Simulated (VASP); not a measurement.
# Zn (R-3m) in VASP: further runs

The runs below take Zn through single point, with LDA.

Program: VASP 6.6.1. These are calculated values, not measurements. Logs are shortened: lines on timing, memory, paths and dates and some standing lists are left out, and cuts for length are marked.

### Step 1. The cell of the first run

The structure is trigonal, space group R-3m (No. 166). Conventional cell: a = 5.366 Å, b = 5.366 Å, c = 1.643 Å, α = 90.00°, β = 90.00°, γ = 120.00°. Zn (site symmetry -3m) has 2 Zn at 1.64 Å within 2.2 Å.

### Step 2. Single point, LDA

Input file INCAR:

```
PREC     = Accurate       # precision mode
ENCUT    = 520            # plane-wave cutoff, eV
EDIFF    = 1E-6           # SCF threshold, eV
ISMEAR   = 0              # smearing method
SIGMA    = 0.15           # smearing width, eV
LREAL    = F              # projectors in reciprocal space
LASPH    = T              # aspherical terms in the spheres
NELM     = 100            # most SCF steps
ALGO     = Fast           # electronic algorithm
ISIF     = 2              # what is computed and relaxed
LWAVE    = F              # write WAVECAR
LCHARG   = F              # write CHGCAR
GGA      = CA             # functional
NBANDS   = 12             # bands
```

Input file KPOINTS:

```
regular mesh
0
Gamma
  30 30 30
```

Input file POSCAR:

```
Zn
1.0
   -2.2133630248      1.5809735891      1.5809735891
    1.5809735891     -2.2133630248      1.5809735891
    1.5809735891      1.5809735891     -2.2133630248
Zn
1
Direct
    0.0000000000      0.0000000000      0.0000000000
```

Potentials or basis: VASP PAW LDA potentials, release 64 (Zn).

Run with:

```bash
$ cat potpaw_LDA.64/Zn/POTCAR > POTCAR
$ mpirun -np 1 vasp_std > vasp.out
```

OUTCAR:

```text
PREC = Accurate
   ENCUT = 520
   EDIFF = 1E-6
   ISMEAR = 0
   LREAL = F
   LASPH = T
   NELM = 100
   ISIF = 2
   GGA = CA

 ion  position               nearest neighbor table
   1  0.000  0.000  0.000-

  LATTYP: Found a trigonal (rhomboedric) cell.
 ALAT       =     3.1460977191
 COS(alpha) =    -0.4545454546

  Lattice vectors:

 A1 = (  -2.2133630248,   1.5809735891,   1.5809735891)
 A2 = (   1.5809735891,  -2.2133630248,   1.5809735891)
 A3 = (   1.5809735891,   1.5809735891,  -2.2133630248)

Analysis of symmetry for initial positions (statically):
=====================================================================
 Subroutine PRICEL returns:
 Original cell was already a primitive cell.

 Routine SETGRP: Setting up the symmetry group for a
 trigonal (rhombohedral) supercell.

 Subroutine GETGRP returns: Found 12 space group operations
 (whereof 12 operations were pure point group operations)
 out of a pool of 12 trial point group operations.

The static configuration has the point symmetry D_3d.

Analysis of symmetry for dynamics (positions and initial velocities):
=====================================================================
 Subroutine PRICEL returns:
 Original cell was already a primitive cell.

 Routine SETGRP: Setting up the symmetry group for a
 trigonal (rhombohedral) supercell.

 Subroutine GETGRP returns: Found 12 space group operations
 (whereof 12 operations were pure point group operations)
 out of a pool of 12 trial point group operations.

The dynamic configuration has the point symmetry D_3d.

 Subroutine INISYM returns: Found 12 space group operations
 (whereof 12 operations are pure point group operations),
 and found     1 'primitive' translations

----------------------------------------------------------------------------------------

                                     Primitive cell

  volume of cell :      13.6568

  direct lattice vectors                    reciprocal lattice vectors
    -2.213363025  1.580973589  1.580973589     0.175700454  0.439251136  0.439251136
     1.580973589 -2.213363025  1.580973589     0.439251136  0.175700454  0.439251136
     1.580973589  1.580973589 -2.213363025     0.439251136  0.439251136  0.175700454

  length of vectors
     3.146097719  3.146097719  3.146097719     0.645564691  0.645564691  0.645564691

  position of ions in fractional coordinates (direct lattice)
     0.000000000  0.000000000  0.000000000

  ion indices of the primitive-cell ions
   primitive index   ion index
                 1           1

----------------------------------------------------------------------------------------

 KPOINTS: regular mesh

Automatic generation of k-mesh.
 Grid dimensions read from file:
 generate k-points for:   30   30   30

 Generating k-lattice:

  Cartesian coordinates                     Fractional coordinates (reciprocal lattice)
     0.005856682  0.014641705  0.014641705     0.033333333  0.000000000  0.000000000
     0.014641705  0.005856682  0.014641705     0.000000000  0.033333333  0.000000000
     0.014641705  0.014641705  0.005856682     0.000000000  0.000000000  0.033333333

  Length of vectors
     0.021518823  0.021518823  0.021518823

  Shift w.r.t. Gamma in fractional coordinates (k-lattice)
     0.000000000  0.000000000  0.000000000

 Subroutine IBZKPT returns following result:
 ===========================================

 Found   2496 irreducible k-points:

 Following reciprocal coordinates:
            Coordinates               Weight
  0.000000  0.000000  0.000000      1.000000
  0.033333  0.000000  0.000000      6.000000
  0.066667 -0.000000 -0.000000      6.000000
  0.100000  0.000000  0.000000      6.000000
  0.133333  0.000000  0.000000      6.000000
  0.166667  0.000000 -0.000000      6.000000
[... 16 lines left out ...]
  0.233333  0.033333  0.000000     12.000000
  0.266667  0.033333  0.000000     12.000000
 [... further k-points ...]
   k-points           NKPTS =   2496   k-points in BZ     NKDIM =   2496   number of bands    NBANDS=     12
   number of dos      NEDOS =    301   number of ions     NIONS =      1
   total plane-waves  NPLWV =  13824
   dimension x,y,z NGX =    24 NGY =   24 NGZ =   24
   dimension x,y,z NGXF=    48 NGYF=   48 NGZF=   48
   ions per type =               1
   NGX,Y,Z   is equivalent  to a cutoff of  12.68, 12.68, 12.68 a.u.
   NGXF,Y,Z  is equivalent  to a cutoff of  25.36, 25.36, 25.36 a.u.
 SYSTEM =  unknown system
   PREC   = accura    normal or accurate (medium, high low for compatibility)
   ISTART =      0    job   : 0-new  1-cont  2-samecut
   ICHARG =      2    charge: 1-file 2-atom 10-const
   ISPIN  =      1    spin polarized calculation?
   LNONCOLLINEAR =      F non collinear calculations
   LSORBIT =      F    spin-orbit coupling
   LASPH  =      T    aspherical Exc in radial PAW
   ENCUT  =  520.0 eV  38.22 Ry    6.18 a.u.   5.85  5.85  5.85*2*pi/ulx,y,z
   NELM   =    100;   NELMIN=  2; NELMDL= -5     # of ELM steps
   EDIFF  = 0.1E-05   stopping-criterion for ELM
   LREAL  =      F    real-space projection
   EDIFFG = 0.1E-04   stopping-criterion for IOM
   NSW    =      0    number of steps for IOM
   IBRION =     -1    ionic relax: 0-MD 1-quasi-New 2-CG
   NFREE  =      0    steps in history (QN), initial steepest desc. (CG)
   ISIF   =      2    stress and relaxation
   ISYM   =      2    0-nonsym 1-usesym 2-fastsym
   POTIM  = 0.5000    time-step for ionic-motion
   TEBEG  =    0.0;   TEEND  =   0.0 temperature during run
   PSTRESS=    0.0 pullay stress
   NELECT =      12.0000    total number of electrons
   NUPDOWN=      -1.0000    fix difference up-down
   EMIN   =  10.00;   EMAX   =-10.00  energy-range for DOS
   EFERMI =   0.00;   METHOD = LEGACY
   ISMEAR =     0;   SIGMA  =   0.15  broadening in eV -4-tet -1-fermi 0-gaus
   EFERMI_NEDOS =   21; number of points for ismear=-14 and -15
   IALGO  =     68    algorithm
   IMIX   =      4    mixing-type and parameters
     AMIX     =   0.40;   BMIX     =  1.00
     AMIX_MAG =   1.60;   BMIX_MAG =  1.00
  volume/ion in A,a.u.               =      13.66        92.16
  Fermi-wavevector in a.u.,A,eV,Ry     =   1.568024  2.963136 33.452637  2.458699
  Thomas-Fermi vector in A             =   2.670117
   LORBIT       =      0    0 simple, 1 ext, 2 COOP (PROOUT), +10 PAW based schemes
   GGA     = CA    functional components
   LHFCALC =     F    Hartree Fock is set to
   AEXX    =    0.0000 exact exchange contribution
   IVDW    =     0    specifies the selected vdW correction
   LEPSILON=     F    determine dielectric tensor
   LRPA    =     F    only Hartree local field effects (RPA)
 non-spin polarized calculation
 RMM-DIIS sequential band-by-band and
 Gauss-broadening in eV      SIGMA  =   0.15
  energy-cutoff  :      520.00
  volume of cell :       13.66
 maximum number of plane-waves:       381
   NGX = 11   NGY = 11   NGZ = 11

 number of electron      12.0000004 magnetization

 Free energy of the ion-electron system (eV)
  ---------------------------------------------------
  ext. energy  EPLUGINS =         0.00000000
  ---------------------------------------------------
  free energy    TOTEN  =         3.62089756 eV

  energy without entropy =        3.62433194  energy(sigma->0) =        3.62261475

 E-fermi :   3.7035     XC(G=0): -12.1255

 val. band max:        3.7029874608   @ k =   0.5000   0.2333   0.2333
 cond. band min:       3.7079422175   @ k =  -0.4333   0.5000   0.2667
 fundamental gap:      0.0049547566
 Fermi energy:         3.7035079636

 k-point     1 :       0.0000    0.0000    0.0000
  band No.  band energies     occupation
      1     -10.7207      2.00000
      2      -6.9080      2.00000
      3      -5.9384      2.00000
      4      -5.9384      2.00000
      5      -3.2072      2.00000
      6      -3.2072      2.00000
      7      10.7350      0.00000
      8      10.7350      0.00000
      9      16.7850      0.00000
     10      17.1906      0.00000
     11      17.1906      0.00000
     12      19.7775      0.00000

 k-point     2 :       0.0333    0.0000    0.0000
  band No.  band energies     occupation
      1     -10.6362      2.00000
      2      -6.8505      2.00000
      3      -5.9246      2.00000
      4      -5.9222      2.00000
      5      -3.2901      2.00000
      6      -3.2898      2.00000
      7      10.7912      0.00000
      8      10.8264      0.00000
      9      16.5247      0.00000
     10      17.2739      0.00000
     11      17.6080      0.00000
     12      19.8524      0.00000

 k-point     3 :       0.0667   -0.0000   -0.0000
  band No.  band energies     occupation
      1     -10.3855      2.00000
      2      -6.6780      2.00000
      3      -5.8836      2.00000
      4      -5.8743      2.00000
      5      -3.5284      2.00000
      6      -3.5283      2.00000
      7      10.9518      0.00000
      8      11.0892      0.00000
      9      16.2848      0.00000
     10      17.5180      0.00000
     11      18.3230      0.00000
     12      20.0840      0.00000

 k-point     4 :       0.1000    0.0000    0.0000
  band No.  band energies     occupation
      1      -9.9780      2.00000
      2      -6.3903      2.00000
      3      -5.8169      2.00000
      4      -5.7965      2.00000
      5      -3.8977      2.00000
      6      -3.8945      2.00000
      7      11.1974      0.00000
      8      11.4921      0.00000
      9      16.2104      0.00000
     10      17.9046      0.00000
     11      19.2014      0.00000
     12      20.4883      0.00000

 k-point     5 :       0.1333    0.0000    0.0000
  band No.  band energies     occupation
      1      -9.4308      2.00000
      2      -5.9939      2.00000
      3      -5.7272      2.00000
      4      -5.6911      2.00000
      5      -4.3646      2.00000
      6      -4.3430      2.00000
      7      11.5061      0.00000
      8      11.9915      0.00000
      9      16.3296      0.00000
     10      18.4053      0.00000
     11      20.2327      0.00000
     12      21.0861      0.00000
[... 228 lines left out ...]
      1      -8.0289      2.00000
      2      -5.5972      2.00000
      3      -5.5176      2.00000
      4      -5.4518      2.00000
      5      -5.4132      2.00000
      6      -4.6896      2.00000
      7      12.9234      0.00000
      8      13.6330      0.00000
      9      17.3280      0.00000
     10      19.5501      0.00000
     11      21.6168      0.00000
     12      22.1836      0.00000

 k-point    22 :       0.2000    0.0333    0.0000
  band No.  band energies     occupation
      1      -7.2550      2.00000
      2      -6.1133      2.00000
      3      -6.0273      2.00000
      4      -5.3388      2.00000
      5      -5.2942      2.00000
      6      -3.8855      2.00000
      7      13.4065      0.00000
      8      14.3278      0.00000
      9      17.9672      0.00000
     10      20.3168      0.00000
     11      22.8332      0.00000
     12      23.3800      0.00000

 k-point    23 :       0.2333    0.0333    0.0000
  band No.  band energies     occupation
      1      -6.6834      2.00000
      2      -6.5708      2.00000
      3      -6.4576      2.00000
      4      -5.1977      2.00000
      5      -5.1404      2.00000
      6      -2.8567      2.00000
      7      13.9102      0.00000
      8      15.0078      0.00000
      9      18.8326      0.00000
     10      21.1162      0.00000
     11      23.9656      0.00000
     12      24.8402      0.00000

 k-point    24 :       0.2667    0.0333    0.0000
  band No.  band energies     occupation
      1      -7.1708      2.00000
      2      -7.0770      2.00000
      3      -5.7542      2.00000
      4      -5.0570      2.00000
      5      -4.9885      2.00000
      6      -1.6393      2.00000
      7      14.4429      0.00000
      8      15.6918      0.00000
      9      19.8904      0.00000
     10      21.8789      0.00000
     11      24.4713      0.00000
     12      26.4588      0.00000

 [... further k-points ...]

------------------------ aborting loop because EDIFF is reached ----------------------------------------

  FORCE on cell =-STRESS in cart. coord.  units (eV):
  Direction    XX          YY          ZZ          XY          YZ          ZX
  --------------------------------------------------------------------------------------
  -------------------------------------------------------------------------------------
  Total       12.5715047     12.5715047     12.5715047     12.8248222     12.8248222     12.8248222
  in kB     1474.8581919   1474.8581919   1474.8581919   1504.5767866   1504.5767866   1504.5767866
  external PRESSURE =    1474.8581919 kB  Pullay stress =       0.0000000 kB

 VOLUME and BASIS-vectors are now :
 -----------------------------------------------------------------------------
  energy-cutoff  :      520.00
  volume of cell :       13.66
      direct lattice vectors                 reciprocal lattice vectors
    -2.213363025  1.580973589  1.580973589     0.175700454  0.439251136  0.439251136
     1.580973589 -2.213363025  1.580973589     0.439251136  0.175700454  0.439251136
     1.580973589  1.580973589 -2.213363025     0.439251136  0.439251136  0.175700454

 POSITION                                       TOTAL-FORCE (eV/Angst)
 -----------------------------------------------------------------------------------
      0.00000      0.00000      0.00000         0.000000     -0.000000     -0.000000
 -----------------------------------------------------------------------------------
    total drift:                                0.000000      0.000000     -0.000000

  FREE ENERGIE OF THE ION-ELECTRON SYSTEM (eV)
  ---------------------------------------------------
  free  energy   TOTEN  =         3.6208975578 eV

  energy  without entropy=        3.6243319438  energy(sigma->0) =        3.62261475
```

It took 2.1 min on 1 thread of Intel Xeon 6975P-C (Granite Rapids), shared host; peak memory 0.47 GiB.

What came out:

| Quantity | Value |
| --- | --- |
| Free energy | 3.6209 eV |
| Pressure | 147.5 GPa |
| Band gap on the k mesh | zero (bands 6 and 7 overlap by 10.54 eV) |

Levels at points of the mesh, in eV from the Fermi level:
| k point | band 4 | band 5 | band 6 | band 7 | band 8 | band 9 |
| --- | --- | --- | --- | --- | --- | --- |
| (0.00, 0.00, 0.00) | -9.64 | -6.91 | -6.91 | 7.03 | 7.03 | 13.08 |
| (0.50, 0.00, 0.00) | -8.18 | -7.05 | 3.15 | 8.63 | 13.66 | 15.99 |
| (0.50, 0.50, 0.00) | -6.91 | -6.90 | -5.32 | -4.84 | 3.45 | 8.98 |
| (0.50, 0.50, 0.50) | -8.19 | -6.83 | 5.70 | 10.90 | 10.90 | 13.51 |

Caveat: atoms lie so close that the PAW spheres overlap strongly, which falsifies energies and pressures; the cell stands under pressure.

### Step 3. Single point, LDA

Input file INCAR:

```
PREC = Accurate
ENCUT = 520
EDIFF = 1E-6
ISMEAR = 0
SIGMA = 0.15
LREAL = False
LASPH = True
NELM = 60
ALGO = Fast
ISIF = 2
LWAVE = False
LCHARG = True
LELF = True
LVHAR = True
NBANDS = 12
```

Input file KPOINTS:

```
Automatic mesh
0
Gamma
  30 30 30
```

Input file POSCAR:

```
Zn
1.0
   -1.8510481791      1.5247235761      1.5247235761
    1.5247235761     -1.8510481791      1.5247235761
    1.5247235761      1.5247235761     -1.8510481791
Zn
1
Direct
    0.0000000000      0.0000000000      0.0000000000
```

Potentials or basis: VASP PAW LDA potentials, release 64 (Zn).

Run with:

```bash
$ cat potpaw_LDA.64/Zn/POTCAR > POTCAR
$ mpirun -np 1 vasp_std > vasp.out
```

Run time: 2.2 min. Hardware: 1 thread of Intel Xeon 6975P-C (Granite Rapids), shared host; peak memory 0.48 GiB.

It converged, with:

```yaml
Free_energy: -1.1800 eV
Pressure: 27.0 GPa
Band_gap_on_the_k_mesh: zero (bands 6 and 7 overlap by 6.47 eV)
```

Stress tensor (GPa, compression positive):
```
26.97 31.55 31.55
31.55 26.97 31.55
31.55 31.55 26.97
```

Levels at points of the mesh, in eV from the Fermi level:
```
           k point  band 2  band 3  band 4  band 5  band 6  band 7  band 8  band 9  band 10  band 11
(0.00, 0.00, 0.00)   -9.25   -7.91   -7.91   -6.88   -6.88   13.74   13.74   17.20    18.44    18.44
(0.50, 0.00, 0.00)   -8.58   -7.53   -7.35   -6.66   -0.76    3.19   11.52   13.70    16.39    17.86
(0.50, 0.50, 0.00)   -8.58   -7.28   -6.87   -6.80   -3.83   -2.74    8.03   12.91    25.92    29.62
(0.50, 0.50, 0.50)   -9.03   -7.26   -7.26   -6.37    3.73    6.78    6.78   10.52    10.52    10.72
```

Caveat: the cell stands under pressure.

### Step 4. Single point, LDA

Input file INCAR:

```
SYSTEM = Zn
PREC = Accurate
ENCUT = 520
EDIFF = 1E-7
ISMEAR = 0
SIGMA = 0.15
LREAL = .FALSE.
LASPH = .TRUE.
NELM = 80
ALGO = Fast
ISIF = 2
LWAVE = .FALSE.
LCHARG = .FALSE.
NBANDS = 12
```

Input file KPOINTS:

```
Automatic mesh
0
G
  30 30 30
  0 0 0
```

Input file POSCAR:

```
Zn
1.0
   -1.1593146773      1.5263563898      1.5263563898
    1.5263563898     -1.1593146773      1.5263563898
    1.5263563898      1.5263563898     -1.1593146773
Zn
1
Direct
    0.0000000000      0.0000000000      0.0000000000
```

Run with:

```bash
$ cat potpaw_LDA.64/Zn/POTCAR > POTCAR
$ mpirun -np 1 vasp_std > vasp.out
```

It took 1.7 min on 1 thread of Intel Xeon 6975P-C (Granite Rapids), shared host; peak memory 0.46 GiB.

The run converged. Its results:

| Property | Result |
| --- | --- |
| Free energy | -1.6485 eV |
| Pressure | 10.1 GPa |
| Band gap on the k mesh | zero (bands 6 and 7 overlap by 6.87 eV) |

Stress tensor (GPa, compression positive):
```
10.10 -4.70 -4.70
-4.70 10.10 -4.70
-4.70 -4.70 10.10
```

Levels at points of the mesh, in eV from the Fermi level:
```
           k point  band 4  band 5  band 6  band 7  band 8  band 9
(0.00, 0.00, 0.00)   -7.33   -7.17   -7.17   15.90   16.45   16.45
(0.50, 0.00, 0.00)   -7.33   -7.15   -3.76   -2.21   16.07   16.44
(0.50, 0.50, 0.00)   -7.36   -6.74   -1.17    2.24    5.49   10.38
(0.50, 0.50, 0.50)   -6.75   -6.75    4.67    4.67    6.99   10.25
```

Caveat: the cell stands under pressure.

### Step 5. Summary

```tsv
cell	further INCAR settings	gap on the mesh (eV)	pressure (GPa)
a = 3.146 Å, angles 117.0°, 1 atom	ALGO = Fast; EDIFF = 1e-06; NBANDS = 12	none	147.5
a = 2.842 Å, angles 114.3°, 1 atom	ALGO = Fast; EDIFF = 1e-06; NBANDS = 12	none	27.0
a = 2.450 Å, angles 101.6°, 1 atom	ALGO = Fast; EDIFF = 1e-07; NBANDS = 12	none	10.1
```

Alike in all rows: task single point; level LDA; potentials or basis VASP PAW LDA potentials, release 64 (Zn); no spin polarisation; k mesh 30 × 30 × 30; cutoff (eV) 520; smearing gaussian 0.15 eV.

Caveats: the cell stands under pressure; atoms lie so close that the PAW spheres overlap strongly, which falsifies energies and pressures (at least some runs).

Absolute energies hang on the potentials; compare differences alone.
